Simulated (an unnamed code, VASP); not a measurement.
**One calculation of Ag, two programs**

```
CELL_PARAMETERS angstrom
-1.59341 1.59341 1.59341
1.59341 -1.59341 1.59341
1.59341 1.59341 -1.59341
ATOMIC_POSITIONS crystal
Ag 0.00000 0.00000 0.00000
```

Change from the starting cell: strain -0.025 along x and y, -0.025 along z, atoms carried along.

Alike in both runs: task single point; functional r2SCAN; k mesh 26 × 26 × 26; occupations gaussian, width 0.15 eV; no spin polarisation.

```csv
,VASP,unnamed code
version,VASP 6.6.1,unnamed code
potentials or method,"VASP PAW PBE potentials, release 64 (Ag)","scalar-relativistic, plane waves, PAW"
plane-wave cutoff (eV),520,500
valence electrons in the cell,11,19
```

|  | VASP | unnamed code | unnamed code less VASP |
| --- | --- | --- | --- |
| gap on the k mesh at the Fermi level (eV) | none | none | - |
| pressure (GPa) | 9.4 | 9.1 | -0.27 |

VASP's potentials were made for PBE, not for r2SCAN. A gap of «none» marks a metal or a gap that the smearing closes. The functional is the same, so the differences come from potentials, cutoffs and numerics. VASP's potentials hold 11 valence electrons a cell and the unnamed code's 19, so a difference there can come from the potentials and not from the codes.

Run times:

|  | VASP | unnamed code |
| --- | --- | --- |
| wall time | not given | 4.1 s |
| run on | 1 core | 2 threads |
| processor | AMD EPYC 7R13 (Zen 3) | virtual AMD Turin (Zen 5) |
| launch command | `mpirun -np 1 vasp_std > vasp.out` | `dft run input.yaml --threads 2 --pin off --max-ram 5120MiB --backend cpu --events-out ev --progress --plain --runs-dir out` |

Each run was timed once on a shared host, so it is rough. A time includes anything else that the run computed. The unnamed code was a development build.
